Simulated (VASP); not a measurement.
# CdF2 (Fm-3m) in VASP: a series of runs

CdF2 is run at these levels: PBE, r2SCAN; tasks: single point.

Everything below comes from runs of VASP 6.6.1. Logs are shortened: lines on timing, memory, paths and dates and some standing lists are left out, and cuts for length are marked.

## (1) The cell of the first run

The structure is cubic, space group Fm-3m (No. 225). Conventional cell: a = 5.482 Å, b = 5.482 Å, c = 5.482 Å, α = 90.00°, β = 90.00°, γ = 90.00°. Within 3.1 Å of Cd (site symmetry m-3m) lie 8 F at 2.37 Å. Within 3.1 Å of F (site symmetry -43m) lie 4 Cd at 2.37 Å and 6 F at 2.74 Å.

## (2) Single point, PBE (13.73 Å³/atom)

The input, INCAR:

```
ALGO = Normal
EDIFF = 1E-6
ENCUT = 600
GGA = PE
GGA_COMPAT = F
ISIF = 2
ISMEAR = 0
LASPH = T
LCHARG = F
LREAL = F
LWAVE = F
NBANDS = 20
NELM = 120
PREC = Accurate
SIGMA = 0.05
```

The input, KPOINTS:

```
k-points
0
Gamma
  6 6 6
```

The input, POSCAR:

```
CdF2
1.0
    0.0000000000      2.7407538985      2.7407538985
    2.7407538985      0.0000000000      2.7407538985
    2.7407538985      2.7407538985      0.0000000000
Cd F
1 2
Direct
    0.0000000000      0.0000000000      0.0000000000
    0.2500000000      0.2500000000      0.2500000000
    0.7500000000      0.7500000000      0.7500000000
```

Potentials or basis: VASP PAW PBE potentials, release 64 (Cd, F).

Run with:

```console
cat potpaw_PBE.64/Cd/POTCAR potpaw_PBE.64/F/POTCAR > POTCAR
mpirun -np 1 vasp_std > vasp.out
```

OUTCAR:

```text
EDIFF = 1E-6
   ENCUT = 600
   GGA = PE
   ISIF = 2
   ISMEAR = 0
   LASPH = T
   LREAL = F
   NELM = 120
   PREC = Accurate

 ion  position               nearest neighbor table
   1  0.000  0.000  0.000-   2 2.37   3 2.37   3 2.37   3 2.37   3 2.37   2 2.37   2 2.37   2 2.37

   2  0.250  0.250  0.250-   1 2.37   1 2.37   1 2.37   1 2.37
   3  0.750  0.750  0.750-   1 2.37   1 2.37   1 2.37   1 2.37

  LATTYP: Found a face centered cubic cell.
 ALAT       =     5.4815077970

  Lattice vectors:

 A1 = (   0.0000000000,   2.7407538985,   2.7407538985)
 A2 = (   2.7407538985,   0.0000000000,   2.7407538985)
 A3 = (   2.7407538985,   2.7407538985,   0.0000000000)

Analysis of symmetry for initial positions (statically):
=====================================================================
 Subroutine PRICEL returns:
 Original cell was already a primitive cell.

 Routine SETGRP: Setting up the symmetry group for a
 face centered cubic supercell.

 Subroutine GETGRP returns: Found 48 space group operations
 (whereof 48 operations were pure point group operations)
 out of a pool of 48 trial point group operations.

The static configuration has the point symmetry O_h .

Analysis of symmetry for dynamics (positions and initial velocities):
=====================================================================
 Subroutine PRICEL returns:
 Original cell was already a primitive cell.

 Routine SETGRP: Setting up the symmetry group for a
 face centered cubic supercell.

 Subroutine GETGRP returns: Found 48 space group operations
 (whereof 48 operations were pure point group operations)
 out of a pool of 48 trial point group operations.

The dynamic configuration has the point symmetry O_h .

 Subroutine INISYM returns: Found 48 space group operations
 (whereof 48 operations are pure point group operations),
 and found     1 'primitive' translations

----------------------------------------------------------------------------------------

                                     Primitive cell

  volume of cell :      41.1756

  direct lattice vectors                    reciprocal lattice vectors
     0.000000000  2.740753898  2.740753898    -0.182431557  0.182431557  0.182431557
     2.740753898  0.000000000  2.740753898     0.182431557 -0.182431557  0.182431557
     2.740753898  2.740753898  0.000000000     0.182431557  0.182431557 -0.182431557

  length of vectors
     3.876011334  3.876011334  3.876011334     0.315980725  0.315980725  0.315980725

  position of ions in fractional coordinates (direct lattice)
     0.000000000  0.000000000  0.000000000
     0.250000000  0.250000000  0.250000000
     0.750000000  0.750000000  0.750000000

  ion indices of the primitive-cell ions
   primitive index   ion index
                 1           1
                 2           2
                 3           3

----------------------------------------------------------------------------------------

 KPOINTS: k-points

Automatic generation of k-mesh.
 Grid dimensions read from file:
 generate k-points for:    6    6    6

 Generating k-lattice:

  Cartesian coordinates                     Fractional coordinates (reciprocal lattice)
    -0.030405259  0.030405259  0.030405259     0.166666667  0.000000000  0.000000000
     0.030405259 -0.030405259  0.030405259     0.000000000  0.166666667  0.000000000
     0.030405259  0.030405259 -0.030405259     0.000000000  0.000000000  0.166666667

  Length of vectors
     0.052663454  0.052663454  0.052663454

  Shift w.r.t. Gamma in fractional coordinates (k-lattice)
     0.000000000  0.000000000  0.000000000

 Subroutine IBZKPT returns following result:
 ===========================================

 Found     16 irreducible k-points:

 Following reciprocal coordinates:
            Coordinates               Weight
  0.000000  0.000000  0.000000      1.000000
  0.166667  0.000000  0.000000      8.000000
  0.333333  0.000000  0.000000      8.000000
  0.500000  0.000000  0.000000      4.000000
  0.166667  0.166667  0.000000      6.000000
  0.333333  0.166667  0.000000     24.000000
[... 8 lines left out ...]
 -0.333333  0.333333  0.166667     24.000000
 -0.333333  0.500000  0.166667     12.000000
   k-points           NKPTS =     16   k-points in BZ     NKDIM =     16   number of bands    NBANDS=     20
   number of dos      NEDOS =    301   number of ions     NIONS =      3
   total plane-waves  NPLWV =  32768
   dimension x,y,z NGX =    32 NGY =   32 NGZ =   32
   dimension x,y,z NGXF=    64 NGYF=   64 NGZF=   64
   ions per type =               1   2
   NGX,Y,Z   is equivalent  to a cutoff of  13.73, 13.73, 13.73 a.u.
   NGXF,Y,Z  is equivalent  to a cutoff of  27.45, 27.45, 27.45 a.u.
 SYSTEM =  unknown system
   PREC   = accura    normal or accurate (medium, high low for compatibility)
   ISTART =      0    job   : 0-new  1-cont  2-samecut
   ICHARG =      2    charge: 1-file 2-atom 10-const
   ISPIN  =      1    spin polarized calculation?
   LNONCOLLINEAR =      F non collinear calculations
   LSORBIT =      F    spin-orbit coupling
   LASPH  =      T    aspherical Exc in radial PAW
   ENCUT  =  600.0 eV  44.10 Ry    6.64 a.u.   7.74  7.74  7.74*2*pi/ulx,y,z
   NELM   =    120;   NELMIN=  2; NELMDL= -5     # of ELM steps
   EDIFF  = 0.1E-05   stopping-criterion for ELM
   LREAL  =      F    real-space projection
   EDIFFG = 0.1E-04   stopping-criterion for IOM
   NSW    =      0    number of steps for IOM
   IBRION =     -1    ionic relax: 0-MD 1-quasi-New 2-CG
   NFREE  =      0    steps in history (QN), initial steepest desc. (CG)
   ISIF   =      2    stress and relaxation
   ISYM   =      2    0-nonsym 1-usesym 2-fastsym
   POTIM  = 0.5000    time-step for ionic-motion
   TEBEG  =    0.0;   TEEND  =   0.0 temperature during run
   PSTRESS=    0.0 pullay stress
   NELECT =      26.0000    total number of electrons
   NUPDOWN=      -1.0000    fix difference up-down
   EMIN   =  10.00;   EMAX   =-10.00  energy-range for DOS
   EFERMI =   0.00;   METHOD = LEGACY
   ISMEAR =     0;   SIGMA  =   0.05  broadening in eV -4-tet -1-fermi 0-gaus
   EFERMI_NEDOS =   21; number of points for ismear=-14 and -15
   IALGO  =     38    algorithm
   IMIX   =      4    mixing-type and parameters
     AMIX     =   0.40;   BMIX     =  1.00
     AMIX_MAG =   1.60;   BMIX_MAG =  1.00
  volume/ion in A,a.u.               =      13.73        92.62
  Fermi-wavevector in a.u.,A,eV,Ry     =   1.404492  2.654105 26.838819  1.972598
  Thomas-Fermi vector in A             =   2.527048
   LORBIT       =      0    0 simple, 1 ext, 2 COOP (PROOUT), +10 PAW based schemes
   GGA     = PE    functional components
   LHFCALC =     F    Hartree Fock is set to
   AEXX    =    0.0000 exact exchange contribution
   IVDW    =     0    specifies the selected vdW correction
   LEPSILON=     F    determine dielectric tensor
   LRPA    =     F    only Hartree local field effects (RPA)
 non-spin polarized calculation
 Gauss-broadening in eV      SIGMA  =   0.05
  energy-cutoff  :      600.00
  volume of cell :       41.18
 maximum number of plane-waves:      1384
   NGX = 15   NGY = 15   NGZ = 15

 number of electron      25.9999991 magnetization

 Free energy of the ion-electron system (eV)
  ---------------------------------------------------
  ext. energy  EPLUGINS =         0.00000000
  ---------------------------------------------------
  free energy    TOTEN  =       -10.90851124 eV

  energy without entropy =      -10.90851124  energy(sigma->0) =      -10.90851124

 E-fermi :  -1.3798     XC(G=0): -10.1339

 val. band max:       -1.7053872469   @ k =  -0.3333   0.5000   0.1667
 cond. band min:       1.1996643531   @ k =   0.0000   0.0000   0.0000
 fundamental gap:      2.9050516000
 Fermi energy:        -1.3797698565

 k-point     1 :       0.0000    0.0000    0.0000
  band No.  band energies     occupation
      1     -22.2205      2.00000
      2     -21.2519      2.00000
      3      -7.1670      2.00000
      4      -7.1670      2.00000
      5      -7.1670      2.00000
      6      -6.1721      2.00000
[... 12 lines left out ...]
     19      17.8381      0.00000
     20      17.8381      0.00000

 k-point     2 :       0.1667    0.0000    0.0000
  band No.  band energies     occupation
      1     -22.1447      2.00000
      2     -21.3186      2.00000
      3      -7.0805      2.00000
      4      -7.0805      2.00000
      5      -6.9164      2.00000
      6      -6.1919      2.00000
[... 12 lines left out ...]
     19      17.1965      0.00000
     20      17.1965      0.00000

 k-point     3 :       0.3333    0.0000    0.0000
  band No.  band energies     occupation
      1     -21.9528      2.00000
      2     -21.4889      2.00000
      3      -6.9305      2.00000
      4      -6.9305      2.00000
      5      -6.3259      2.00000
      6      -6.1710      2.00000
[... 12 lines left out ...]
     19      16.4164      0.00000
     20      17.1258      0.00000

 k-point     4 :       0.5000    0.0000    0.0000
  band No.  band energies     occupation
      1     -21.7450      2.00000
      2     -21.6843      2.00000
      3      -6.8800      2.00000
      4      -6.8800      2.00000
      5      -6.1104      2.00000
      6      -6.1104      2.00000
[... 12 lines left out ...]
     19      16.1340      0.00000
     20      16.6255      0.00000

 k-point     5 :       0.1667    0.1667    0.0000
  band No.  band energies     occupation
      1     -22.1229      2.00000
      2     -21.3357      2.00000
      3      -7.0293      2.00000
      4      -7.0293      2.00000
      5      -6.8640      2.00000
      6      -6.2860      2.00000
[... 12 lines left out ...]
     19      18.1176      0.00000
     20      18.3201      0.00000

 k-point     6 :       0.3333    0.1667    0.0000
  band No.  band energies     occupation
      1     -21.9810      2.00000
      2     -21.4564      2.00000
      3      -6.8674      2.00000
      4      -6.8668      2.00000
      5      -6.4300      2.00000
      6      -6.3665      2.00000
[... 12 lines left out ...]
     19      17.7515      0.00000
     20      19.3119      0.00000

 k-point     7 :       0.5000    0.1667    0.0000
  band No.  band energies     occupation
      1     -21.7838      2.00000
      2     -21.6349      2.00000
      3      -6.8031      2.00000
      4      -6.7692      2.00000
      5      -6.2315      2.00000
      6      -6.1178      2.00000
[... 12 lines left out ...]
     19      16.9495      0.00000
     20      19.2419      0.00000

 k-point     8 :      -0.3333    0.1667    0.0000
  band No.  band energies     occupation
      1     -21.8445      2.00000
      2     -21.5800      2.00000
      3      -6.8390      2.00000
      4      -6.7821      2.00000
      5      -6.2453      2.00000
      6      -6.1564      2.00000
[... 12 lines left out ...]
     19      16.1338      0.00000
     20      19.1907      0.00000

 k-point     9 :      -0.1667    0.1667    0.0000
  band No.  band energies     occupation
      1     -22.0345      2.00000
      2     -21.4134      2.00000
      3      -6.9568      2.00000
      4      -6.9466      2.00000
      5      -6.5860      2.00000
      6      -6.2702      2.00000
[... 12 lines left out ...]
     19      16.2079      0.00000
     20      18.8723      0.00000

 k-point    10 :       0.3333    0.3333    0.0000
  band No.  band energies     occupation
      1     -21.9195      2.00000
      2     -21.4971      2.00000
      3      -6.6578      2.00000
      4      -6.6561      2.00000
      5      -6.6561      2.00000
      6      -6.2468      2.00000
[... 12 lines left out ...]
     19      18.1000      0.00000
     20      18.8840      0.00000

 k-point    11 :       0.5000    0.3333    0.0000
  band No.  band energies     occupation
      1     -21.8094      2.00000
      2     -21.5887      2.00000
      3      -6.7822      2.00000
      4      -6.5084      2.00000
      5      -6.3896      2.00000
      6      -6.1142      2.00000
[... 12 lines left out ...]
     19      18.2426      0.00000
     20      18.8302      0.00000

 k-point    12 :      -0.3333    0.3333    0.0000
  band No.  band energies     occupation
      1     -21.7092      2.00000
      2     -21.6925      2.00000
      3      -6.7382      2.00000
      4      -6.5424      2.00000
      5      -6.2543      2.00000
      6      -6.1591      2.00000
[... 12 lines left out ...]
     19      17.3964      0.00000
     20      19.6256      0.00000

 k-point    13 :       0.5000    0.5000    0.0000
  band No.  band energies     occupation
      1     -21.8133      2.00000
      2     -21.5749      2.00000
      3      -6.9230      2.00000
      4      -6.3662      2.00000
      5      -6.3662      2.00000
      6      -6.0732      2.00000
[... 12 lines left out ...]
     19      17.2456      0.00000
     20      19.4919      0.00000

 k-point    14 :       0.5000    0.3333    0.1667
  band No.  band energies     occupation
      1     -21.8508      2.00000
      2     -21.5635      2.00000
      3      -6.7488      2.00000
      4      -6.6496      2.00000
      5      -6.4286      2.00000
      6      -6.1643      2.00000
[... 12 lines left out ...]
     19      17.2840      0.00000
     20      19.2110      0.00000

 k-point    15 :      -0.3333    0.3333    0.1667
  band No.  band energies     occupation
      1     -21.7085      2.00000
      2     -21.6932      2.00000
      3      -6.6988      2.00000
      4      -6.5624      2.00000
      5      -6.2607      2.00000
      6      -6.2153      2.00000
[... 12 lines left out ...]
     19      16.9006      0.00000
     20      19.7301      0.00000

 k-point    16 :      -0.3333    0.5000    0.1667
  band No.  band energies     occupation
      1     -21.7553      2.00000
      2     -21.6361      2.00000
      3      -6.7410      2.00000
      4      -6.3634      2.00000
      5      -6.3068      2.00000
      6      -6.2281      2.00000
[... 12 lines left out ...]
     19      18.1525      0.00000
     20      18.5351      0.00000

------------------------ aborting loop because EDIFF is reached ----------------------------------------

  FORCE on cell =-STRESS in cart. coord.  units (eV):
  Direction    XX          YY          ZZ          XY          YZ          ZX
  --------------------------------------------------------------------------------------
  -------------------------------------------------------------------------------------
  Total        0.0968010      0.0968010      0.0968010      0.0000000     -0.0000000      0.0000000
  in kB        3.7666071      3.7666071      3.7666071      0.0000000     -0.0000000      0.0000000
  external PRESSURE =       3.7666071 kB  Pullay stress =       0.0000000 kB

 VOLUME and BASIS-vectors are now :
 -----------------------------------------------------------------------------
  energy-cutoff  :      600.00
  volume of cell :       41.18
      direct lattice vectors                 reciprocal lattice vectors
     0.000000000  2.740753898  2.740753898    -0.182431557  0.182431557  0.182431557
     2.740753898  0.000000000  2.740753898     0.182431557 -0.182431557  0.182431557
     2.740753898  2.740753898  0.000000000     0.182431557  0.182431557 -0.182431557

 POSITION                                       TOTAL-FORCE (eV/Angst)
 -----------------------------------------------------------------------------------
      0.00000      0.00000      0.00000         0.000000     -0.000000      0.000000
      1.37038      1.37038      1.37038         0.000000      0.000000      0.000000
      4.11113      4.11113      4.11113        -0.000000     -0.000000     -0.000000
 -----------------------------------------------------------------------------------
    total drift:                                0.000000     -0.000000      0.000000

  FREE ENERGIE OF THE ION-ELECTRON SYSTEM (eV)
  ---------------------------------------------------
  free  energy   TOTEN  =       -10.9085112381 eV

  energy  without entropy=      -10.9085112381  energy(sigma->0) =      -10.90851124
```

It took 19 s on 1 thread of Intel Xeon 8481C, shared host; peak memory 0.18 GiB.

Results:

```
Free energy            : -10.9085 eV
Pressure               : 0.4 GPa
Band gap on the k mesh : 2.91 eV (least direct gap 3.45 eV)
```

(Part 1 of 2 ends here.)
